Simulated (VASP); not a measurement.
# Si (P4/mmm) in VASP: further runs

Si is run at these levels: PBE; tasks: single point, relaxation of cell and atoms.

Everything below comes from runs of VASP 6.6.1. Logs are shortened: lines on timing, memory, paths and dates and some standing lists are left out, and cuts for length are marked.

## Step 1: The cell of the first run

It takes space group P4/mmm (No. 123, tetragonal). The conventional cell has a = 4.923 Å, b = 4.923 Å, c = 2.553 Å, α = 90.00°, β = 90.00°, γ = 90.00°. Within 3.4 Å of Si (site symmetry 4/mmm) lie 10 Si at 2.55 to 2.77 Å. Si (site symmetry 4/mmm) has 6 Si at 2.46 to 2.55 Å within 3.2 Å. Within 3.2 Å of Si (site symmetry mmm) lie 8 Si at 2.46 to 2.77 Å.

## Step 2: Single point, PBE

Contents of INCAR:

```
SYSTEM = Si
ALGO = Normal
EDIFF = 1E-7
ENCUT = 520
GGA = PE
ISIF = 2
ISMEAR = 0
LASPH = .True.
LCHARG = .True.
LELF = .True.
LREAL = .False.
LVHAR = .True.
LWAVE = .False.
NBANDS = 16
NELM = 80
PREC = Accurate
SIGMA = 0.1
```

Contents of KPOINTS:

```
k-points
0
Gamma
  10 10 18
  0 0 0
```

Contents of POSCAR:

```
Si
1.0
    4.9226227978      0.0000000000      0.0000000000
    0.0000000000      4.9226227978      0.0000000000
    0.0000000000      0.0000000000      2.5534993469
Si
4
Direct
    0.0000000000      0.0000000000      0.5000000000
    0.5000000000      0.5000000000      0.0000000000
    0.5000000000      0.0000000000      0.0000000000
    0.0000000000      0.5000000000      0.0000000000
```

Potentials or basis: VASP PAW PBE potentials, release 64 (Si).

Started as:

```sh
> cat potpaw_PBE.64/Si/POTCAR > POTCAR
> mpirun -np 1 vasp_std > vasp.out
```

OUTCAR:

```text
SYSTEM = Si
   EDIFF = 1E-7
   ENCUT = 520
   GGA = PE
   ISIF = 2
   ISMEAR = 0
   LASPH = .True.
   LREAL = .False.
   NELM = 80
   PREC = Accurate

 ion  position               nearest neighbor table
   1  0.000  0.000  0.500-   3 2.77   4 2.77   3 2.77   4 2.77   4 2.77   4 2.77   3 2.77   3 2.77

   2  0.500  0.500  0.000-   3 2.46   4 2.46   3 2.46   4 2.46
   3  0.500  0.000  0.000-   2 2.46   2 2.46   1 2.77   1 2.77   1 2.77   1 2.77
   4  0.000  0.500  0.000-   2 2.46   2 2.46   1 2.77   1 2.77   1 2.77   1 2.77

  LATTYP: Found a simple tetragonal cell.
 ALAT       =     4.9226227978
 C/A-ratio  =     0.5187274044

  Lattice vectors:

 A1 = (   4.9226227978,   0.0000000000,   0.0000000000)
 A2 = (   0.0000000000,   4.9226227978,   0.0000000000)
 A3 = (   0.0000000000,   0.0000000000,   2.5534993469)

Analysis of symmetry for initial positions (statically):
=====================================================================
 Subroutine PRICEL returns:
 Original cell was already a primitive cell.

 Routine SETGRP: Setting up the symmetry group for a
 simple tetragonal supercell.

 Subroutine GETGRP returns: Found 16 space group operations
 (whereof 16 operations were pure point group operations)
 out of a pool of 16 trial point group operations.

The static configuration has the point symmetry D_4h.

Analysis of symmetry for dynamics (positions and initial velocities):
=====================================================================
 Subroutine PRICEL returns:
 Original cell was already a primitive cell.

 Routine SETGRP: Setting up the symmetry group for a
 simple tetragonal supercell.

 Subroutine GETGRP returns: Found 16 space group operations
 (whereof 16 operations were pure point group operations)
 out of a pool of 16 trial point group operations.

The dynamic configuration has the point symmetry D_4h.

 Subroutine INISYM returns: Found 16 space group operations
 (whereof 16 operations are pure point group operations),
 and found     1 'primitive' translations

----------------------------------------------------------------------------------------

                                     Primitive cell

  volume of cell :      61.8769

  direct lattice vectors                    reciprocal lattice vectors
     4.922622798  0.000000000  0.000000000     0.203143739  0.000000000  0.000000000
     0.000000000  4.922622798  0.000000000     0.000000000  0.203143739  0.000000000
     0.000000000  0.000000000  2.553499347     0.000000000  0.000000000  0.391619446

  length of vectors
     4.922622798  4.922622798  2.553499347     0.203143739  0.203143739  0.391619446

  position of ions in fractional coordinates (direct lattice)
     0.000000000  0.000000000  0.500000000
     0.500000000  0.500000000  0.000000000
     0.500000000  0.000000000  0.000000000
     0.000000000  0.500000000  0.000000000

  ion indices of the primitive-cell ions
   primitive index   ion index
                 1           1
                 2           2
                 3           3
                 4           4

----------------------------------------------------------------------------------------

 KPOINTS: k-points

Automatic generation of k-mesh.
 Grid dimensions read from file:
 generate k-points for:   10   10   18

 Generating k-lattice:

  Cartesian coordinates                     Fractional coordinates (reciprocal lattice)
     0.020314374  0.000000000  0.000000000     0.100000000  0.000000000  0.000000000
     0.000000000  0.020314374  0.000000000     0.000000000  0.100000000  0.000000000
     0.000000000  0.000000000  0.021756636     0.000000000  0.000000000  0.055555556

  Length of vectors
     0.020314374  0.020314374  0.021756636

  Shift w.r.t. Gamma in fractional coordinates (k-lattice)
     0.000000000  0.000000000  0.000000000

 Subroutine IBZKPT returns following result:
 ===========================================

 Found    210 irreducible k-points:

 Following reciprocal coordinates:
            Coordinates               Weight
  0.000000  0.000000  0.000000      1.000000
  0.100000  0.000000  0.000000      4.000000
  0.200000  0.000000  0.000000      4.000000
  0.300000  0.000000  0.000000      4.000000
  0.400000  0.000000  0.000000      4.000000
  0.500000  0.000000  0.000000      2.000000
[... 16 lines left out ...]
  0.100000  0.000000  0.055556      8.000000
  0.200000  0.000000  0.055556      8.000000
 [... further k-points ...]
   k-points           NKPTS =    210   k-points in BZ     NKDIM =    210   number of bands    NBANDS=     16
   number of dos      NEDOS =    301   number of ions     NIONS =      4
   total plane-waves  NPLWV =  32000
   dimension x,y,z NGX =    40 NGY =   40 NGZ =   20
   dimension x,y,z NGXF=    80 NGYF=   80 NGZF=   40
   ions per type =               4
   NGX,Y,Z   is equivalent  to a cutoff of  13.51, 13.51, 13.02 a.u.
   NGXF,Y,Z  is equivalent  to a cutoff of  27.02, 27.02, 26.04 a.u.
 SYSTEM =  Si
   PREC   = accura    normal or accurate (medium, high low for compatibility)
   ISTART =      0    job   : 0-new  1-cont  2-samecut
   ICHARG =      2    charge: 1-file 2-atom 10-const
   ISPIN  =      1    spin polarized calculation?
   LNONCOLLINEAR =      F non collinear calculations
   LSORBIT =      F    spin-orbit coupling
   LASPH  =      T    aspherical Exc in radial PAW
   ENCUT  =  520.0 eV  38.22 Ry    6.18 a.u.   9.15  9.15  4.75*2*pi/ulx,y,z
   NELM   =     80;   NELMIN=  2; NELMDL= -5     # of ELM steps
   EDIFF  = 0.1E-06   stopping-criterion for ELM
   LREAL  =      F    real-space projection
   EDIFFG = 0.1E-05   stopping-criterion for IOM
   NSW    =      0    number of steps for IOM
   IBRION =     -1    ionic relax: 0-MD 1-quasi-New 2-CG
   NFREE  =      0    steps in history (QN), initial steepest desc. (CG)
   ISIF   =      2    stress and relaxation
   ISYM   =      2    0-nonsym 1-usesym 2-fastsym
   POTIM  = 0.5000    time-step for ionic-motion
   TEBEG  =    0.0;   TEEND  =   0.0 temperature during run
   PSTRESS=    0.0 pullay stress
   NELECT =      16.0000    total number of electrons
   NUPDOWN=      -1.0000    fix difference up-down
   EMIN   =  10.00;   EMAX   =-10.00  energy-range for DOS
   EFERMI =   0.00;   METHOD = LEGACY
   ISMEAR =     0;   SIGMA  =   0.10  broadening in eV -4-tet -1-fermi 0-gaus
   EFERMI_NEDOS =   21; number of points for ismear=-14 and -15
   IALGO  =     38    algorithm
   IMIX   =      4    mixing-type and parameters
     AMIX     =   0.40;   BMIX     =  1.00
     AMIX_MAG =   1.60;   BMIX_MAG =  1.00
  volume/ion in A,a.u.               =      15.47       104.39
  Fermi-wavevector in a.u.,A,eV,Ry     =   1.042970  1.970928 14.800236  1.087787
  Thomas-Fermi vector in A             =   2.177659
   LORBIT       =      0    0 simple, 1 ext, 2 COOP (PROOUT), +10 PAW based schemes
   GGA     = PE    functional components
   LHFCALC =     F    Hartree Fock is set to
   AEXX    =    0.0000 exact exchange contribution
   IVDW    =     0    specifies the selected vdW correction
   LEPSILON=     F    determine dielectric tensor
   LRPA    =     F    only Hartree local field effects (RPA)
 non-spin polarized calculation
 Gauss-broadening in eV      SIGMA  =   0.10
  energy-cutoff  :      520.00
  volume of cell :       61.88
 maximum number of plane-waves:      1680
 NGX is ok and might be reduce to    40

 number of electron      15.9999999 magnetization

 Free energy of the ion-electron system (eV)
  ---------------------------------------------------
  ext. energy  EPLUGINS =         0.00000000
  ---------------------------------------------------
  free energy    TOTEN  =       -20.13633054 eV

  energy without entropy =      -20.12751120  energy(sigma->0) =      -20.13192087

 E-fermi :   9.0012     XC(G=0): -10.8481

 val. band max:        8.9997693265   @ k =   0.5000   0.4000   0.0000
 cond. band min:       9.0118476720   @ k =   0.5000   0.2000   0.1667
 fundamental gap:      0.0120783455
 Fermi energy:         9.0012476799

 k-point     1 :       0.0000    0.0000    0.0000
  band No.  band energies     occupation
      1      -4.6788      2.00000
      2       0.3073      2.00000
      3       0.3502      2.00000
      4       2.1856      2.00000
      5       2.1856      2.00000
      6       5.9764      2.00000
[... 8 lines left out ...]
     15      19.4852      0.00000
     16      19.5598      0.00000

 k-point     2 :       0.1000    0.0000    0.0000
  band No.  band energies     occupation
      1      -4.6198      2.00000
      2      -0.1725      2.00000
      3       0.3883      2.00000
      4       2.2400      2.00000
      5       2.7929      2.00000
      6       5.0049      2.00000
[... 8 lines left out ...]
     15      19.2609      0.00000
     16      19.5553      0.00000

 k-point     3 :       0.2000    0.0000    0.0000
  band No.  band energies     occupation
      1      -4.4431      2.00000
      2      -1.0176      2.00000
      3       0.5644      2.00000
      4       2.4028      2.00000
      5       3.9327      2.00000
      6       4.0704      2.00000
[... 8 lines left out ...]
     15      18.7017      0.00000
     16      19.3671      0.00000

 k-point     4 :       0.3000    0.0000    0.0000
  band No.  band energies     occupation
      1      -4.1492      2.00000
      2      -1.8412      2.00000
      3       0.8577      2.00000
      4       2.6725      2.00000
      5       3.1837      2.00000
      6       4.7133      2.00000
[... 8 lines left out ...]
     15      18.0776      0.00000
     16      19.3628      0.00000
[... 324 lines left out ...]
 k-point    22 :       0.0000    0.0000    0.0556
  band No.  band energies     occupation
      1      -4.6106      2.00000
      2       0.3750      2.00000
      3       0.4173      2.00000
      4       2.2496      2.00000
      5       2.2496      2.00000
      6       6.0407      2.00000
[... 8 lines left out ...]
     15      18.2720      0.00000
     16      18.7424      0.00000

 k-point    23 :       0.1000    0.0000    0.0556
  band No.  band energies     occupation
      1      -4.5516      2.00000
      2      -0.1053      2.00000
      3       0.4557      2.00000
      4       2.3040      2.00000
      5       2.8571      2.00000
      6       5.0687      2.00000
[... 8 lines left out ...]
     15      18.4724      0.00000
     16      18.7408      0.00000

 k-point    24 :       0.2000    0.0000    0.0556
  band No.  band energies     occupation
      1      -4.3749      2.00000
      2      -0.9504      2.00000
      3       0.6317      2.00000
      4       2.4667      2.00000
      5       3.9957      2.00000
      6       4.1359      2.00000
[... 8 lines left out ...]
     15      18.5658      0.00000
     16      18.6983      0.00000

 [... further k-points ...]

------------------------ aborting loop because EDIFF is reached ----------------------------------------

  FORCE on cell =-STRESS in cart. coord.  units (eV):
  Direction    XX          YY          ZZ          XY          YZ          ZX
  --------------------------------------------------------------------------------------
  -------------------------------------------------------------------------------------
  Total       -0.0309339     -0.0309339     -0.0137812      0.0000000      0.0000000      0.0000000
  in kB       -0.8009709     -0.8009709     -0.3568358      0.0000000      0.0000000      0.0000000
  external PRESSURE =      -0.6529259 kB  Pullay stress =       0.0000000 kB

 VOLUME and BASIS-vectors are now :
 -----------------------------------------------------------------------------
  energy-cutoff  :      520.00
  volume of cell :       61.88
      direct lattice vectors                 reciprocal lattice vectors
     4.922622798  0.000000000  0.000000000     0.203143739  0.000000000  0.000000000
     0.000000000  4.922622798  0.000000000     0.000000000  0.203143739  0.000000000
     0.000000000  0.000000000  2.553499347     0.000000000  0.000000000  0.391619446

 POSITION                                       TOTAL-FORCE (eV/Angst)
 -----------------------------------------------------------------------------------
      0.00000      0.00000      1.27675         0.000000      0.000000      0.000000
      2.46131      2.46131      0.00000         0.000000      0.000000      0.000000
      2.46131      0.00000      0.00000         0.000000      0.000000      0.000000
      0.00000      2.46131      0.00000         0.000000      0.000000      0.000000
 -----------------------------------------------------------------------------------
    total drift:                                0.000000     -0.000000      0.000000

  FREE ENERGIE OF THE ION-ELECTRON SYSTEM (eV)
  ---------------------------------------------------
  free  energy   TOTEN  =       -20.1363305370 eV

  energy  without entropy=      -20.1275112024  energy(sigma->0) =      -20.13192087
```

It took 2.2 min on 1 thread of Intel Xeon Platinum 8259CL at 2.50GHz (Skylake/Cascade Lake), shared host; peak memory 0.27 GiB.

Results:

```yaml
Free_energy: -20.1363 eV
Pressure: -0.1 GPa
Band_gap_on_the_k_mesh: zero (bands 8 and 9 overlap by 3.04 eV)
```

Levels at points of the mesh, in eV from the Fermi level:
| k point | band 4 | band 5 | band 6 | band 7 | band 8 | band 9 | band 10 | band 11 | band 12 | band 13 |
| --- | --- | --- | --- | --- | --- | --- | --- | --- | --- | --- |
| (0.00, 0.00, 0.00) | -6.82 | -6.82 | -3.02 | -2.83 | -2.83 | 1.36 | 6.74 | 7.55 | 7.80 | 8.16 |
| (0.50, 0.00, 0.00) | -7.14 | -5.51 | -5.45 | -0.63 | -0.61 | 3.72 | 3.74 | 6.85 | 6.86 | 7.87 |
| (0.50, 0.50, 0.00) | -10.65 | -0.17 | -0.10 | -0.10 | 0.02 | 1.71 | 1.75 | 1.75 | 1.77 | 9.01 |
| (0.00, 0.00, 0.50) | -3.36 | -3.34 | -2.84 | -2.65 | -2.65 | -0.53 | -0.53 | 1.51 | 1.56 | 1.56 |
| (0.50, 0.00, 0.50) | -5.97 | -2.49 | -1.95 | -1.92 | -1.79 | -1.55 | -0.39 | 0.06 | 2.26 | 3.61 |
| (0.50, 0.50, 0.50) | -5.69 | -5.09 | -4.98 | -4.98 | -4.22 | 2.97 | 4.34 | 4.35 | 4.35 | 5.01 |

## Step 3: Relaxation of cell and atoms, PBE

This run uses another cell than the first one, of 15.37 Å³/atom.

Contents of INCAR:

```
PREC = Accurate
ENCUT = 600
EDIFF = 1E-7
ISMEAR = 0
SIGMA = 0.1
LREAL = False
LASPH = True
NELM = 80
ALGO = Normal
ISIF = 3
LWAVE = False
LCHARG = False
GGA = PE
IBRION = 2
NSW = 100
EDIFFG = -0.01
```

Contents of KPOINTS:

```
Automatic mesh
0
Gamma
  10 10 18
```

Contents of POSCAR:

```
Si
1.0
    4.8481565188      0.0000000000      0.0000000000
    0.0000000000      4.8481565188      0.0000000000
    0.0000000000      0.0000000000      2.6164914918
Si
4
Direct
    0.0000000000      0.0000000000      0.5000000000
    0.5000000000      0.5000000000      0.0000000000
    0.5000000000      0.0000000000      0.0000000000
    0.0000000000      0.5000000000      0.0000000000
```

Potentials or basis: VASP PAW PBE potentials, release 64 (Si).

Started as:

```sh
> cat potpaw_PBE.64/Si/POTCAR > POTCAR
> mpirun -np 1 vasp_std > vasp.out
```

OUTCAR:

```text
PREC = Accurate
   ENCUT = 600
   EDIFF = 1E-7
   ISMEAR = 0
   LREAL = False
   LASPH = True
   NELM = 80
   ISIF = 3
   GGA = PE
   IBRION = 2
   NSW = 100
   EDIFFG = -0.01

 ion  position               nearest neighbor table
   1  0.000  0.000  0.500-   3 2.75   4 2.75   3 2.75   4 2.75   4 2.75   4 2.75   3 2.75   3 2.75

   2  0.500  0.500  0.000-   3 2.42   4 2.42   3 2.42   4 2.42
   3  0.500  0.000  0.000-   2 2.42   2 2.42   1 2.75   1 2.75   1 2.75   1 2.75
   4  0.000  0.500  0.000-   2 2.42   2 2.42   1 2.75   1 2.75   1 2.75   1 2.75

  LATTYP: Found a simple tetragonal cell.
 ALAT       =     4.8481565188
 C/A-ratio  =     0.5396879168

  Lattice vectors:

 A1 = (   4.8481565188,   0.0000000000,   0.0000000000)
 A2 = (   0.0000000000,   4.8481565188,   0.0000000000)
 A3 = (   0.0000000000,   0.0000000000,   2.6164914918)

[... 392 lines left out ...]
      4       2.1875      2.00000
      5       2.1875      2.00000
      6       5.9789      2.00000
      7       6.1747      2.00000
      8       6.1747      2.00000
      9      10.3683      0.00000
     10      15.7521      0.00000
     11      16.5630      0.00000
     12      16.8082      0.00000
[... 331 lines left out ...]
 k-point    24 :       0.2000    0.0000    0.0556
  band No.  band energies     occupation
      1      -4.3734      2.00000
      2      -0.9486      2.00000
      3       0.6337      2.00000
      4       2.4686      2.00000
      5       3.9979      2.00000
      6       4.1381      2.00000
      7       5.4299      2.00000
      8       8.5560      2.00000
      9      11.6974      0.00000
     10      13.5315      0.00000
     11      14.3822      0.00000
     12      17.0632      0.00000

 [... further k-points ...]

------------------------ aborting loop because EDIFF is reached ----------------------------------------

  FORCE on cell =-STRESS in cart. coord.  units (eV):
  Direction    XX          YY          ZZ          XY          YZ          ZX
  --------------------------------------------------------------------------------------
  -------------------------------------------------------------------------------------
  Total       -0.0167425     -0.0167425      0.0089019      0.0000000      0.0000000      0.0000000
  in kB       -0.4336675     -0.4336675      0.2305795      0.0000000      0.0000000      0.0000000
  external PRESSURE =      -0.2122518 kB  Pullay stress =       0.0000000 kB
[... 19 lines left out ...]
  FREE ENERGIE OF THE ION-ELECTRON SYSTEM (eV)
  ---------------------------------------------------
  free  energy   TOTEN  =       -20.1365451189 eV

  energy  without entropy=      -20.1277104949  energy(sigma->0) =      -20.13212781

 reached required accuracy - stopping structural energy minimisation
```

CONTCAR:

```text
Si
   1.00000000000000
     4.9223812360322059    0.0000000000000000    0.0000000000000000
     0.0000000000000000    4.9223812360322059   -0.0000000000000000
     0.0000000000000000    0.0000000000000000    2.5528331376626876
  Si
     4
Direct
     0.0000000000000000    0.0000000000000000    0.5000000000000000
     0.5000000000000000    0.5000000000000000    0.0000000000000000
     0.5000000000000000    0.0000000000000000    0.0000000000000000
     0.0000000000000000    0.5000000000000000    0.0000000000000000

  0.00000000E+00  0.00000000E+00  0.00000000E+00
  0.00000000E+00  0.00000000E+00  0.00000000E+00
  0.00000000E+00  0.00000000E+00  0.00000000E+00
  0.00000000E+00  0.00000000E+00  0.00000000E+00
```

It took 7.4 min on 1 thread of Intel Xeon Platinum 8259CL at 2.50GHz (Skylake/Cascade Lake), shared host; peak memory 0.28 GiB.

What came out:

```
Free energy                           : -20.1365 eV
Relaxed volume                        : 15.46 Å³/atom
Relaxed cell                          : a = 4.922 Å, b = 4.922 Å, c = 2.553 Å, α = 90.00°, β = 90.00°, γ = 90.00°
Space group after relaxing (to 0.1 Å) : P4/mmm (No. 123)
Energy gained by relaxing             : 5.7 meV/atom
Ionic steps                           : 6
Pressure after relaxing               : 0.0 GPa
Band gap on the k mesh                : zero (bands 8 and 9 overlap by 3.04 eV)
```

Step by step:
| step | energy change (eV) | largest force (eV/Å) | pressure (GPa) | volume (Å³) |
| --- | --- | --- | --- | --- |
| 1 | 0.0000 | 0.0000 | 0.60 | 61.50 |
| 2 | -0.0165 | 0.0000 | -0.26 | 62.00 |
| 3 | -0.0208 | 0.0000 | -0.97 | 62.46 |
| 4 | -0.0209 | 0.0000 | -0.86 | 62.38 |
| 5 | -0.0224 | 0.0000 | 0.36 | 61.63 |
| 6 | -0.0227 | 0.0000 | -0.02 | 61.85 |

Final structure:
```
CELL_PARAMETERS angstrom
4.92238 0.00000 0.00000
0.00000 4.92238 0.00000
0.00000 0.00000 2.55283
ATOMIC_POSITIONS crystal
Si 0.00000 0.00000 0.50000
Si 0.50000 0.50000 0.00000
Si 0.50000 0.00000 0.00000
Si 0.00000 0.50000 0.00000
```
